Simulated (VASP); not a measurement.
Input of a VASP 6.6.1 run:

The input INCAR:

```
ALGO = Normal
EDIFF = 1E-7
ENCUT = 520
GGA = PS
ISIF = 2
ISMEAR = 0
ISPIN = 2
LASPH = T
LCHARG = F
LMAXMIX = 4
LORBIT = 11
LREAL = F
LWAVE = F
MAGMOM = 4.12 0.48
NBANDS = 22
NELM = 150
PREC = Accurate
SIGMA = 0.2
```

KPOINTS

```
k-points
0
Gamma
  14 14 12
```

Contents of POSCAR:

```
MnPt
1.0
    2.8693309366      0.0000000000      0.0000000000
    0.0000000000      2.8693309366      0.0000000000
    0.0000000000      0.0000000000      3.4963101517
Mn Pt
1 1
Direct
    0.0000000000      0.0000000000      0.0000000000
    0.5000000000      0.5000000000      0.5000000000
```

Potentials or basis: VASP PAW PBE potentials, release 64 (Mn_pv, Pt).

The run is started by

```sh
$ cat potpaw_PBE.64/Mn_pv/POTCAR potpaw_PBE.64/Pt/POTCAR > POTCAR
$ mpirun -np 1 vasp_std > vasp.out
```

Question: Predict the net moment.

Answer: 4.26 μB per cell.

Question: Estimate the site moments.

Answer: Mn +3.72; Pt +0.39 μB.

Cost: the PBEsol single point behind this (2 atoms in its input) took 3.7 min of wall time on one MPI rank of Intel Xeon 8481C. The host was shared with other jobs.
